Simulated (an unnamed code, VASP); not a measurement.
**HfO2: VASP beside the unnamed code**

The input INCAR:

```
SYSTEM = HfO2
PREC     = Accurate       ! precision mode
ENCUT    = 520            ! plane-wave cutoff, eV
EDIFF    = 1E-6           ! SCF threshold, eV
ISMEAR   = 0              ! smearing method
SIGMA    = 0.05           ! smearing width, eV
LREAL    = .FALSE.        ! projectors in reciprocal space
LASPH    = .TRUE.         ! aspherical terms in the spheres
NELM     = 120            ! most SCF steps
ALGO     = Normal         ! electronic algorithm
ISIF     = 2              ! what is computed and relaxed
LWAVE    = .FALSE.        ! write WAVECAR
LCHARG   = .FALSE.        ! write CHGCAR
LDIPOL   = .TRUE.       
IDIPOL   = 3            
DIPOL    = 0.5 0.5 0.445
GGA      = PE             ! functional
IVDW     = 12             ! dispersion correction
NBANDS   = 106            ! bands
GGA_COMPAT= .FALSE.      
NELMDL   = -8
```

Contents of KPOINTS:

```
regular mesh
0
G
  3 3 1
  0 0 0
```

File POSCAR:

```
HfO2
1.0
    5.1260959497      0.0000000000      0.0000000000
    0.0000000000      5.2021810367      0.0000000000
    0.0000000000      0.0000000000     29.0269087171
O Hf
16 8
Direct
    0.6347922140      0.2419181659      0.2756063375
    0.5361300047      0.7580818341      0.2831179084
    0.1832406024      0.3358219386      0.3078692271
    0.0731427257      0.8358219386      0.3409926139
    0.7202533234      0.2580818341      0.3657439326
    0.6215911141      0.7419181659      0.3732555036
    0.2687017118      0.1641780614      0.3980068223
    0.1586038351      0.6641780614      0.4311302091
    0.8043877277      0.2427922979      0.4565585586
    0.7076957642      0.7587773435      0.4657177905
    0.3508955796      0.3328594015      0.4885341387
    0.2455468103      0.8328287516      0.5227431700
    0.8790611700      0.2690905718      0.5459962896
    0.7904230457      0.7551805875      0.5584620611
    0.4203240377      0.1785475089      0.5789024173
    0.3273944847      0.6749685730      0.6155542949
    0.8445046142      0.5424419734      0.3168971770
    0.4118787138      0.0424419734      0.3319646640
    0.9299657236      0.9575580266      0.4070347722
    0.4973398232      0.4575580266      0.4221022592
    0.0165816326      0.5411996271      0.4970774186
    0.5862705864      0.0483804767      0.5123682473
    0.1169343622      0.9467282295      0.5884214879
    0.6414068223      0.4720082905      0.6011460293
```

Input for the unnamed code:

```yaml
crystal:
  lattice:
    - [5.1260959497, 0.0, 0.0]
    - [0.0, 5.2021810367, 0.0]
    - [0.0, 0.0, 29.0269087171]
  atoms:
    - { symbol: O, position: [0.634792214, 0.2419181659, 0.2756063375] }
    - { symbol: O, position: [0.5361300047, 0.7580818341, 0.2831179084] }
    - { symbol: O, position: [0.1832406024, 0.3358219386, 0.3078692271] }
    - { symbol: Hf, position: [0.8445046142, 0.5424419734, 0.316897177] }
    - { symbol: Hf, position: [0.4118787138, 0.0424419734, 0.331964664] }
    - { symbol: O, position: [0.0731427257, 0.8358219386, 0.3409926139] }
    - { symbol: O, position: [0.7202533234, 0.2580818341, 0.3657439326] }
    - { symbol: O, position: [0.6215911141, 0.7419181659, 0.3732555036] }
    - { symbol: O, position: [0.2687017118, 0.1641780614, 0.3980068223] }
    - { symbol: Hf, position: [0.9299657236, 0.9575580266, 0.4070347722] }
    - { symbol: Hf, position: [0.4973398232, 0.4575580266, 0.4221022592] }
    - { symbol: O, position: [0.1586038351, 0.6641780614, 0.4311302091] }
    - { symbol: O, position: [0.8043877277, 0.2427922979, 0.4565585586] }
    - { symbol: O, position: [0.7076957642, 0.7587773435, 0.4657177905] }
    - { symbol: O, position: [0.3508955796, 0.3328594015, 0.4885341387] }
    - { symbol: Hf, position: [0.0165816326, 0.5411996271, 0.4970774186] }
    - { symbol: Hf, position: [0.5862705864, 0.0483804767, 0.5123682473] }
    - { symbol: O, position: [0.2455468103, 0.8328287516, 0.52274317] }
    - { symbol: O, position: [0.87906117, 0.2690905718, 0.5459962896] }
    - { symbol: O, position: [0.7904230457, 0.7551805875, 0.5584620611] }
    - { symbol: O, position: [0.4203240377, 0.1785475089, 0.5789024173] }
    - { symbol: Hf, position: [0.1169343622, 0.9467282295, 0.5884214879] }
    - { symbol: Hf, position: [0.6414068223, 0.4720082905, 0.6011460293] }
    - { symbol: O, position: [0.3273944847, 0.674968573, 0.6155542949] }
basis:
  ecutwfc: 420
kpoints:
  mp_grid: { grid: [3, 3, 1] }
hamiltonian:
  xc: pbe
  dispersion: d3bj
scf:
  occupations: { method: gaussian, width: 0.05 }
output:
  forces: true
  eigenvalues: true
  write_density: true
  volumetric_format: npy
efield:
  axis: 3
  dipole_correction: true
  ramp_width: 0.04
```

Alike in both runs: task single point; functional PBE; dispersion D3(BJ); k mesh 3 × 3 × 1; occupations gaussian, width 0.05 eV; no spin polarisation.

|  | VASP | unnamed code |
| --- | --- | --- |
| version | VASP 6.6.1 | unnamed code |
| potentials or method | VASP PAW PBE potentials, release 64 (O, Hf_pv) | scalar-relativistic, plane waves, PAW |
| plane-wave cutoff (eV) | 520 | 420 |
| valence electrons in the cell | 176 | 304 |

The unnamed code gave:

* gap on the k mesh at the Fermi level (eV): none
* rms of the force components (eV/Å): 0.868

Question: Which values does VASP return?

Answer: gap on the k mesh at the Fermi level (eV): none; rms of the force components (eV/Å): 0.872.

A gap of «none» marks a metal or a gap that the smearing closes. VASP's potentials hold 176 valence electrons a cell and the unnamed code's 304, so a difference there can come from the potentials and not from the codes.

The k mesh is coarse, so the values compare programs but aren't converged. Spin-orbit coupling is off throughout.

How long it took:

- unnamed code: 19 s of wall time on 4 threads of an Intel Xeon 6975P-C (Granite Rapids), started by `dft run input.yaml --threads 4 --pin off --max-ram 10240MiB --backend cpu --events-out ev --progress --plain --runs-dir out`.

Each run was timed once on a host shared with other jobs, which can slow it. A time includes anything else that the run computed. The unnamed code was a development build. These times show the scale of the cost.
